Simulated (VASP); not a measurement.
**Ga2BAs3: single point with PBE**

Ga2BAs3:

```xyz
6
Lattice="3.1006 -4.2653 0.0000 3.1006 4.2653 0.0000 0.0000 0.0000 4.9834" Properties=species:S:1:pos:R:3 pbc="T T T"
Ga    1.5503    2.1326    2.4917
Ga    1.5503   -2.1326    2.4917
B     3.1006    0.0000    0.0000
As    3.1006    1.9244    0.0000
As    3.1006   -1.9244    0.0000
As    0.0000    0.0000    2.4917
```

The cell was generated, and may not be a known phase.

| Quantity | Value |
| --- | --- |
| Program | VASP 6.6.1 |
| Task | single point |
| Functional | PBE |
| Potentials or basis | VASP PAW PBE potentials, release 64 (Ga_d, B, As) |
| Cutoff | 500 eV |
| k mesh | 4 × 4 × 4 |
| Occupations | gaussian, width 0.2 eV |
| Spin | no spin polarisation |

```
Pressure               : 0.5 GPa
Largest force          : 0.099 eV/Å
Band gap on the k mesh : zero (bands 22 and 23 overlap by 2.25 eV)
```

Forces in eV/Å, atoms in the order of the input:
```
Ga   0.000  0.000  0.000
Ga   0.000  0.000  0.000
B    0.000  0.000  0.000
As   0.000  0.099  0.000
As   0.000 -0.099  0.000
As   0.000  0.000  0.000
```

Stress tensor (GPa, compression positive):
```
0.40 0.00 0.00
0.00 0.44 0.00
0.00 0.00 0.75
```

Levels at points of the mesh, in eV from the Fermi level:
| k point | band 19 | band 20 | band 21 | band 22 | band 23 | band 24 | band 25 | band 26 |
| --- | --- | --- | --- | --- | --- | --- | --- | --- |
| (0.00, 0.00, 0.00) | -2.92 | -1.52 | -0.64 | -0.42 | -0.21 | 0.21 | 1.05 | 2.08 |
| (0.50, 0.00, 0.00) | -2.82 | -2.57 | -1.44 | -0.69 | 0.44 | 1.73 | 2.08 | 2.30 |
| (0.50, 0.50, 0.00) | -2.05 | -2.03 | -0.98 | -0.56 | 1.48 | 1.74 | 2.20 | 2.28 |
| (0.00, 0.00, 0.50) | -2.88 | -2.55 | -1.19 | -0.95 | -0.73 | 0.26 | 2.65 | 3.64 |
| (0.50, 0.00, 0.50) | -1.51 | -1.07 | -1.05 | 0.17 | 0.42 | 2.15 | 2.28 | 3.31 |
| (0.50, 0.50, 0.50) | -2.72 | -0.09 | 0.43 | 1.52 | 2.20 | 2.48 | 2.78 | 3.27 |

It took 75 s on 1 thread of Intel(R) Xeon(R) Processor (Emerald Rapids) (shared host), peak memory 0.26 GiB.
